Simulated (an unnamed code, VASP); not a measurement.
CaSe: VASP beside the unnamed code

```xyz
2
Lattice="0.0000 2.8958 2.8958 2.8958 0.0000 2.8958 2.8958 2.8958 0.0000" Properties=species:S:1:pos:R:3 pbc="T T T"
Ca    0.0000    0.0000    0.0000
Se    2.8958    2.8958    2.8958
```

Alike in both runs: functional LDA; k mesh 8 × 8 × 8; occupations gaussian, width 0.02 eV; no spin polarisation.

The unnamed code relaxed the structure, and its values are those at the end. VASP's run is a single point on that final structure, the one shown.

```csv
,VASP,unnamed code
version,VASP 6.6.1,unnamed code
potentials or method,"VASP PAW LDA potentials, release 64 (Ca_sv, Se)","scalar-relativistic, plane waves, PAW"
plane-wave cutoff (eV),520,420
valence electrons in the cell,16,26
```

The unnamed code gave:

| Item | Value |
| --- | --- |
| gap on the k mesh at the Fermi level (eV) | 1.72 |
| least direct gap on the mesh (eV) | 2.72 |
| pressure (GPa) | 0.0 |

**Question.** Which values does VASP return?

**Answer.** gap on the k mesh at the Fermi level (eV): 1.70; least direct gap on the mesh (eV): 2.70; pressure (GPa): 0.3.

LDA's correlation is that of Perdew and Zunger in VASP and of Perdew and Wang (1992) in the unnamed code. VASP's potentials hold 16 valence electrons a cell and the unnamed code's 26, so a difference there can come from the potentials and not from the codes.

Cost of the runs:

|  | VASP | unnamed code |
| --- | --- | --- |
| wall time | not given | 7.2 s |
| run on | 1 core | 1 thread |
| processor | Intel Xeon Platinum 8375C (Ice Lake) | not recorded |
| launch command | `mpirun -np 1 vasp_std > vasp.out` | `dft run input.yaml --threads 1 --pin off --max-ram 2560MiB --backend cpu --events-out ev --progress --plain --runs-dir out` |

Each run was timed once on a shared host, so it is rough. The unnamed code's time covers its whole relaxation, of 5 steps. The unnamed code was a development build.
